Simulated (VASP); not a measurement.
The system is Ga4PN3.

```xyz
8
Lattice="3.3902 0.0000 0.0000 0.0000 3.4122 4.8021 0.0000 -3.4122 4.8021" Properties=species:S:1:pos:R:3 pbc="T T T"
N     0.0000    0.0000    0.0130
N     1.6951   -1.7010    2.3932
N     1.6951    1.7010    2.3932
P     0.0000    0.0000    4.8210
Ga    1.6951    0.0000    8.4175
Ga    0.0000    1.8484    6.0975
Ga    0.0000   -1.8484    6.0975
Ga    1.6951    0.0000    3.3822
```

* Program: VASP 6.6.1
* Task: relaxation of cell and atoms
* Functional: r2SCAN
* Potentials or basis: VASP PAW PBE potentials, release 64 (N, P, Ga_d)
* Cutoff: 600 eV
* k mesh: 8 × 4 × 4
* Occupations: fermi-dirac, width 0.02 eV
* Spin: no spin polarisation

At the start: pressure -4.3 GPa; volume 13.89 Å³/atom.

Problem. Where does the relaxation end?

Solution. Over 11 steps the energy falls by 5.8 meV/atom and the volume is 13.47 Å³/atom (-3.0 %); space group Amm2 (No. 38, to 0.1 Å) before and after.

The path:
```tsv
step	energy change (eV)	largest force (eV/Å)	pressure (GPa)	volume (Å³)
1	0.0000	0.0887	-4.28	111.10
2	-0.0139	0.2079	3.95	105.24
3	-0.0457	0.0761	0.02	107.83
4	-0.0456	0.0730	-0.08	107.90
5	-0.0461	0.0208	-0.06	107.84
6	-0.0462	0.0132	-0.05	107.82
7	-0.0462	0.0133	-0.05	107.82
8	-0.0462	0.0058	0.04	107.75
9	-0.0462	0.0065	0.04	107.76
10	-0.0462	0.0068	0.03	107.76
11	-0.0462	0.0041	0.00	107.79
```

Final structure:
```
CELL_PARAMETERS angstrom
3.35807 0.00000 0.00000
0.00000 3.37894 4.74968
0.00000 -3.37894 4.74968
ATOMIC_POSITIONS crystal
N 0.00000 0.00123 0.00123
N 0.50000 0.99969 0.49895
N 0.50000 0.49895 0.99969
P 0.00000 0.50194 0.50194
Ga 0.50000 0.87614 0.87614
Ga 0.00000 0.90566 0.36405
Ga 0.00000 0.36405 0.90566
Ga 0.50000 0.35233 0.35233
```

Caveat: the PAW data sets were made with another functional, which shifts forces and pressure a little.

Run time: the r2SCAN cell relaxation behind this (8 atoms in its input) needed 47 min of wall time on 4 MPI ranks of virtual AMD Turin. Command: `mpirun -np 4 vasp_std > vasp.out`. The host was shared with other jobs.
